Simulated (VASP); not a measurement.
# Hf2Cd (I4/mmm) in VASP: electric field gradients with LDA

Aim: the electric field gradients of Hf2Cd with LDA.

Everything below comes from runs of VASP 6.6.1. Logs are shortened: lines on timing, memory, paths and dates and some standing lists are left out, and cuts for length are marked.

**1. The cell of the first run**

It takes space group I4/mmm (No. 139, tetragonal). Conventional cell: a = 3.062 Å, b = 3.062 Å, c = 13.767 Å, α = 90.00°, β = 90.00°, γ = 90.00°. Hf (site symmetry 4mm) has 8 Hf at 3.05 to 3.06 Å and 4 Cd at 3.21 Å within 4.0 Å. Cd (site symmetry 4/mmm) has 4 Cd at 3.06 Å and 8 Hf at 3.21 Å within 4.0 Å.

**2. Electric field gradients, LDA**

Input file INCAR:

```
  ALGO = Normal
  EDIFF = 1E-8
  ENCUT = 520
  ISIF = 2
  ISMEAR = -1
  LASPH = True
  LCHARG = False
  LEFG = True
  LREAL = False
  LWAVE = False
  NBANDS = 23
  NELM = 100
  PREC = Accurate
  SIGMA = 0.05
```

Input file KPOINTS:

```
k-points
0
Gamma
  17 17 17
```

Input file POSCAR:

```
Hf2Cd
1.0
   -1.5312450500      1.5312450500      6.8832632300
    1.5312450500     -1.5312450500      6.8832632300
    1.5312450500      1.5312450500     -6.8832632300
Hf Cd
2 1
Direct
    0.6720431500      0.6720431500      0.0000000000
    0.3279568500      0.3279568500      0.0000000000
    0.0000000000      0.0000000000      0.0000000000
```

Potentials or basis: VASP PAW LDA potentials, release 64 (Hf_pv, Cd).

Command:

```bash
cat potpaw_LDA.64/Hf_pv/POTCAR potpaw_LDA.64/Cd/POTCAR > POTCAR
mpirun -np 1 vasp_std > vasp.out
```

OUTCAR:

```text
EDIFF = 1E-8
   ENCUT = 520
   ISIF = 2
   ISMEAR = -1
   LASPH = True
   LREAL = False
   NELM = 100
   PREC = Accurate

 ion  position               nearest neighbor table
   1  0.672  0.672  0.000-   2 3.05   2 3.05   2 3.05   2 3.05   3 3.21   3 3.21   3 3.21   3 3.21

   2  0.328  0.328  0.000-   1 3.05   1 3.05   1 3.05   1 3.05   3 3.21   3 3.21   3 3.21   3 3.21

   3  0.000  0.000  0.000-   1 3.21   1 3.21   1 3.21   2 3.21   1 3.21   2 3.21   2 3.21   2 3.21

  LATTYP: Found a body centered tetragonal cell.
 ALAT       =     3.0624901000
 C/A-ratio  =     4.4952068449

  Lattice vectors:

 A1 = (  -1.5312450500,   1.5312450500,   6.8832632300)
 A2 = (   1.5312450500,  -1.5312450500,   6.8832632300)
 A3 = (   1.5312450500,   1.5312450500,  -6.8832632300)

Analysis of symmetry for initial positions (statically):
=====================================================================
 Subroutine PRICEL returns:
 Original cell was already a primitive cell.

 Routine SETGRP: Setting up the symmetry group for a
 body centered tetragonal supercell.

 Subroutine GETGRP returns: Found 16 space group operations
 (whereof 16 operations were pure point group operations)
 out of a pool of 16 trial point group operations.

The static configuration has the point symmetry D_4h.

Analysis of symmetry for dynamics (positions and initial velocities):
=====================================================================
 Subroutine PRICEL returns:
 Original cell was already a primitive cell.

 Routine SETGRP: Setting up the symmetry group for a
 body centered tetragonal supercell.

 Subroutine GETGRP returns: Found 16 space group operations
 (whereof 16 operations were pure point group operations)
 out of a pool of 16 trial point group operations.

The dynamic configuration has the point symmetry D_4h.

 Subroutine INISYM returns: Found 16 space group operations
 (whereof 16 operations are pure point group operations),
 and found     1 'primitive' translations

----------------------------------------------------------------------------------------

                                     Primitive cell

  volume of cell :      64.5571

  direct lattice vectors                    reciprocal lattice vectors
    -1.531245050  1.531245050  6.883263230     0.000000000  0.326531668  0.072639965
     1.531245050 -1.531245050  6.883263230     0.326531668  0.000000000  0.072639965
     1.531245050  1.531245050 -6.883263230     0.326531668  0.326531668  0.000000000

  length of vectors
     7.215866926  7.215866926  7.215866926     0.334513818  0.334513818  0.461785513

  position of ions in fractional coordinates (direct lattice)
     0.672043150  0.672043150  0.000000000
     0.327956850  0.327956850  0.000000000
     0.000000000  0.000000000  0.000000000

  ion indices of the primitive-cell ions
   primitive index   ion index
                 1           1
                 2           2
                 3           3

----------------------------------------------------------------------------------------

 KPOINTS: k-points

Automatic generation of k-mesh.
 Grid dimensions read from file:
 generate k-points for:   17   17   17

 Generating k-lattice:

  Cartesian coordinates                     Fractional coordinates (reciprocal lattice)
     0.000000000  0.019207745  0.004272939     0.058823529 -0.000000000  0.000000000
     0.019207745  0.000000000  0.004272939    -0.000000000  0.058823529  0.000000000
     0.019207745  0.019207745  0.000000000     0.000000000  0.000000000  0.058823529

  Length of vectors
     0.019677283  0.019677283  0.027163854

  Shift w.r.t. Gamma in fractional coordinates (k-lattice)
     0.000000000  0.000000000  0.000000000

 Subroutine IBZKPT returns following result:
 ===========================================

 Found    405 irreducible k-points:

 Following reciprocal coordinates:
            Coordinates               Weight
  0.000000  0.000000  0.000000      1.000000
  0.058824 -0.000000  0.000000      8.000000
  0.117647 -0.000000  0.000000      8.000000
  0.176471 -0.000000  0.000000      8.000000
  0.235294 -0.000000  0.000000      8.000000
  0.294118 -0.000000  0.000000      8.000000
[... 16 lines left out ...]
 -0.176471  0.058824  0.000000     16.000000
 -0.117647  0.058824 -0.000000     16.000000
 [... further k-points ...]
   k-points           NKPTS =    405   k-points in BZ     NKDIM =    405   number of bands    NBANDS=     23
   number of dos      NEDOS =    301   number of ions     NIONS =      3
   total plane-waves  NPLWV = 157464
   dimension x,y,z NGX =    54 NGY =   54 NGZ =   54
   dimension x,y,z NGXF=   108 NGYF=  108 NGZF=  108
   ions per type =               2   1
   NGX,Y,Z   is equivalent  to a cutoff of  12.44, 12.44, 12.44 a.u.
   NGXF,Y,Z  is equivalent  to a cutoff of  24.88, 24.88, 24.88 a.u.
 SYSTEM =  unknown system
   PREC   = accura    normal or accurate (medium, high low for compatibility)
   ISTART =      0    job   : 0-new  1-cont  2-samecut
   ICHARG =      2    charge: 1-file 2-atom 10-const
   ISPIN  =      1    spin polarized calculation?
   LNONCOLLINEAR =      F non collinear calculations
   LSORBIT =      F    spin-orbit coupling
   LASPH  =      T    aspherical Exc in radial PAW
   ENCUT  =  520.0 eV  38.22 Ry    6.18 a.u.  13.42 13.42 13.42*2*pi/ulx,y,z
   NELM   =    100;   NELMIN=  2; NELMDL= -5     # of ELM steps
   EDIFF  = 0.1E-07   stopping-criterion for ELM
   LREAL  =      F    real-space projection
   EDIFFG = 0.1E-06   stopping-criterion for IOM
   NSW    =      0    number of steps for IOM
   IBRION =     -1    ionic relax: 0-MD 1-quasi-New 2-CG
   NFREE  =      0    steps in history (QN), initial steepest desc. (CG)
   ISIF   =      2    stress and relaxation
   ISYM   =      2    0-nonsym 1-usesym 2-fastsym
   POTIM  = 0.5000    time-step for ionic-motion
   TEBEG  =    0.0;   TEEND  =   0.0 temperature during run
   PSTRESS=    0.0 pullay stress
   NELECT =      32.0000    total number of electrons
   NUPDOWN=      -1.0000    fix difference up-down
   EMIN   =  10.00;   EMAX   =-10.00  energy-range for DOS
   EFERMI =   0.00;   METHOD = LEGACY
   ISMEAR =    -1;   SIGMA  =   0.05  broadening in eV -4-tet -1-fermi 0-gaus
   EFERMI_NEDOS =   21; number of points for ismear=-14 and -15
   IALGO  =     38    algorithm
   IMIX   =      4    mixing-type and parameters
     AMIX     =   0.40;   BMIX     =  1.00
     AMIX_MAG =   1.60;   BMIX_MAG =  1.00
  volume/ion in A,a.u.               =      21.52       145.22
  Fermi-wavevector in a.u.,A,eV,Ry     =   1.295618  2.448363 22.839086  1.678625
  Thomas-Fermi vector in A             =   2.427126
   LORBIT       =      0    0 simple, 1 ext, 2 COOP (PROOUT), +10 PAW based schemes
   GGA     = CA    functional components
   LHFCALC =     F    Hartree Fock is set to
   AEXX    =    0.0000 exact exchange contribution
   IVDW    =     0    specifies the selected vdW correction
   LEPSILON=     F    determine dielectric tensor
   LRPA    =     F    only Hartree local field effects (RPA)
 non-spin polarized calculation
  energy-cutoff  :      520.00
  volume of cell :       64.56
 maximum number of plane-waves:      1762
 NGX is ok and might be reduce to    54

 number of electron      31.9999998 magnetization

 Free energy of the ion-electron system (eV)
  ---------------------------------------------------
  ext. energy  EPLUGINS =         0.00000000
  ---------------------------------------------------
  free energy    TOTEN  =       -23.21099793 eV

  energy without entropy =      -23.19314450  energy(sigma->0) =      -23.20207121

 E-fermi :   4.0850     XC(G=0): -11.5689

 val. band max:        4.0846130937   @ k =  -0.0588   0.3529   0.0588
 cond. band min:       4.0850862741   @ k =  -0.1765   0.4706   0.1176
 fundamental gap:      0.0004731804
 Fermi energy:         4.0850221570

 k-point     1 :       0.0000    0.0000    0.0000
  band No.  band energies     occupation
      1     -26.5536      2.00000
      2     -26.0876      2.00000
      3     -26.0876      2.00000
      4     -26.0206      2.00000
      5     -25.8810      2.00000
      6     -25.8810      2.00000
[... 613 lines left out ...]
     22       8.5734      0.00000
     23       9.5162      0.00000

 [... further k-points ...]

------------------------ aborting loop because EDIFF is reached ----------------------------------------

  FORCE on cell =-STRESS in cart. coord.  units (eV):
  Direction    XX          YY          ZZ          XY          YZ          ZX
  --------------------------------------------------------------------------------------
  -------------------------------------------------------------------------------------
  Total       -2.4147770     -2.4147770     -2.4817388      0.0000000      0.0000000      0.0000000
  in kB      -59.9299402    -59.9299402    -61.5917984      0.0000000      0.0000000      0.0000000
  external PRESSURE =     -60.4838929 kB  Pullay stress =       0.0000000 kB

 VOLUME and BASIS-vectors are now :
 -----------------------------------------------------------------------------
  energy-cutoff  :      520.00
  volume of cell :       64.56
      direct lattice vectors                 reciprocal lattice vectors
    -1.531245050  1.531245050  6.883263230     0.000000000  0.326531668  0.072639965
     1.531245050 -1.531245050  6.883263230     0.326531668  0.000000000  0.072639965
     1.531245050  1.531245050 -6.883263230     0.326531668  0.326531668  0.000000000

 POSITION                                       TOTAL-FORCE (eV/Angst)
 -----------------------------------------------------------------------------------
      0.00000      0.00000      9.25170        -0.000000     -0.000000      0.107399
      0.00000      0.00000      4.51483        -0.000000     -0.000000     -0.107399
      0.00000      0.00000      0.00000         0.000000      0.000000      0.000000
 -----------------------------------------------------------------------------------
    total drift:                                0.000000      0.000000     -0.000000

  FREE ENERGIE OF THE ION-ELECTRON SYSTEM (eV)
  ---------------------------------------------------
  free  energy   TOTEN  =       -23.2109979262 eV

  energy  without entropy=      -23.1931444975  energy(sigma->0) =      -23.20207121

 Electric field gradients (V/A^2)
---------------------------------------------------------------------
 ion       V_xx      V_yy      V_zz      V_xy      V_xz      V_yz
---------------------------------------------------------------------
   1      -4.079    -4.079     8.157     0.000     0.000     0.000
   2      -4.079    -4.079     8.157     0.000     0.000     0.000
   3      54.376    54.376  -108.753     0.001     0.001     0.001
---------------------------------------------------------------------

 Electric field gradients after diagonalization (V/A^2)
 (convention: |V_zz| > |V_xx| > |V_yy|)
----------------------------------------------------------------------
 ion       V_xx      V_yy      V_zz     asymmetry (V_yy - V_xx)/ V_zz
----------------------------------------------------------------------
   1      -4.079    -4.078     8.157       0.000
   2      -4.079    -4.078     8.157       0.000
   3      54.377    54.376  -108.753       0.000
----------------------------------------------------------------------

           NMR quadrupolar parameters

 Cq : quadrupolar parameter    Cq=e*Q*V_zz/h
 eta: asymmetry parameters     (V_yy - V_xx)/ V_zz
 Q  : nuclear electric quadrupole moment in mb (millibarn)
----------------------------------------------------------------------
 ion       Cq(MHz)       eta       Q (mb)
----------------------------------------------------------------------
   1       0.020       0.000       1.000
   2       0.020       0.000       1.000
   3      -0.263       0.000       1.000
----------------------------------------------------------------------
```

Wall time 33 min (1 thread of Intel Xeon Platinum 8488C (Sapphire Rapids), shared host); peak memory 0.77 GiB.

Results:

```yaml
Free_energy: -23.2110 eV
Pressure: -6.0 GPa
Largest_force: 0.107 eV/Å
Band_gap_on_the_k_mesh: zero (bands 16 and 17 overlap by 0.53 eV)
Largest_electric_field_gradient_by_atom: Hf +8.2; Cd -108.8 V/Å²
```

Forces on the atoms (eV/Å):
```
Hf   0.000  0.000  0.107
Hf   0.000  0.000 -0.107
Cd   0.000  0.000  0.000
```

Levels at points of the mesh, in eV from the Fermi level:
| k point | band 14 | band 15 | band 16 | band 17 | band 18 | band 19 |
| --- | --- | --- | --- | --- | --- | --- |
| (0.00, 0.00, 0.00) | -3.63 | -1.87 | -0.39 | 0.06 | 2.38 | 2.38 |

Electric field gradients, principal values (V/Å²):
| atom | least | middle | greatest (by size) |
| --- | --- | --- | --- |
| 1 Hf | -4.078 | -4.079 | 8.157 |
| 2 Hf | -4.078 | -4.079 | 8.157 |
| 3 Cd | 54.376 | 54.377 | -108.753 |

Caveat: the cell stands under tension; without QUAD_EFG the Cq values of the log hold for a quadrupole moment of 1 mb, not for the nuclei; spin-orbit coupling is left out, which moves the levels of the heavy elements.
